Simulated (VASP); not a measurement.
## CaO: single point with r2SCAN

CaO:

```
Ca O
1.0
     0.00000    2.41309    2.41309
     2.41309    0.00000    2.41309
     2.41309    2.41309    0.00000
Ca O
1 1
Direct
  0.50000 0.50000 0.50000
  0.00000 0.00000 0.00000
```

| Item | Value |
| --- | --- |
| Program | VASP 6.6.1 |
| Task | single point |
| Functional | r2SCAN |
| Potentials or basis | VASP PAW PBE potentials, release 64 (Ca_sv, O) |
| Cutoff | 660 eV |
| k mesh | 8 × 8 × 8 |
| Occupations | gaussian, width 0.05 eV |
| Spin | no spin polarisation |

```yaml
Pressure: -1.4 GPa
Band_gap_on_the_k_mesh: 4.19 eV (least direct gap 4.57 eV)
```

Levels at points of the mesh, in eV from the valence-band top:
```tsv
k point	band 6	band 7	band 8	band 9	band 10	band 11
(0.00, 0.00, 0.00)	0.00	0.00	0.00	5.33	6.82	6.82
(0.50, 0.00, 0.00)	-2.58	-1.17	-1.17	7.64	8.98	8.98
(0.50, 0.50, 0.00)	-1.30	-0.38	-0.38	4.19	8.67	9.56
```

Wall time 110 s on 1 thread of Intel Xeon 8481C, on a shared host, peak memory 0.18 GiB.

Caveat: the PAW data sets were made with another functional, which shifts forces and pressure a little. A k mesh can miss the band edges.
